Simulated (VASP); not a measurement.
Input of a VASP 6.6.1 run:

INCAR

```
ALGO     = Normal         # electronic algorithm
EDIFF    = 1E-6           # SCF threshold, eV
ENCUT    = 520            # plane-wave cutoff, eV
GGA      = PS             # functional
ISIF     = 2              # what is computed and relaxed
ISMEAR   = 0              # smearing method
ISPIN    = 2              # spin polarisation
LASPH    = True           # aspherical terms in the spheres
LCHARG   = False          # write CHGCAR
LMAXMIX  = 4              # l up to which the mixer works
LORBIT   = 11             # projections on sites
LREAL    = False          # projectors in reciprocal space
LWAVE    = False          # write WAVECAR
MAGMOM   = 1.94 1.94      # initial moments
NBANDS   = 20             # bands
NELM     = 150            # most SCF steps
PREC     = Accurate       # precision mode
SIGMA    = 0.15           # smearing width, eV
```

File KPOINTS:

```
k-points
0
Gamma
  24 24 12
```

File POSCAR:

```
Co
1.0
    2.3174807999      0.0000000000      0.0000000000
   -1.1587403999      2.0069972455      0.0000000000
    0.0000000000      0.0000000000      4.0910000000
Co
2
Direct
    0.3333333333      0.6666666667      0.2500000000
    0.6666666667      0.3333333333      0.7500000000
```

Potentials or basis: VASP PAW PBE potentials, release 64 (Co).

Run with:

```sh
$ cat potpaw_PBE.64/Co/POTCAR > POTCAR
$ mpirun -np 1 vasp_std > vasp.out
```

**Question.** What does it give for the site moments?

**Answer.** Co +1.51 μB.

**Question.** Predict the pressure.

**Answer.** 27.6 GPa.

**Question.** Estimate the net moment.

**Answer.** 3.05 μB per cell.

Stress tensor (GPa, compression positive):
```
40.87  0.00  0.00
 0.00 40.87  0.00
 0.00  0.00  0.96
```

Caveat: the cell differs from its parent crystal (strain -0.080 along x and y, +0.000 along z); the stress differs along the axes, from 1 to 41 GPa; the PAW data sets were made with another functional, which shifts forces and pressure a little.

Timing: the PBEsol single point behind this (2 atoms in its input) took 8.5 min (wall time) on one MPI rank of Intel Xeon 8259CL. The host was shared with other jobs.
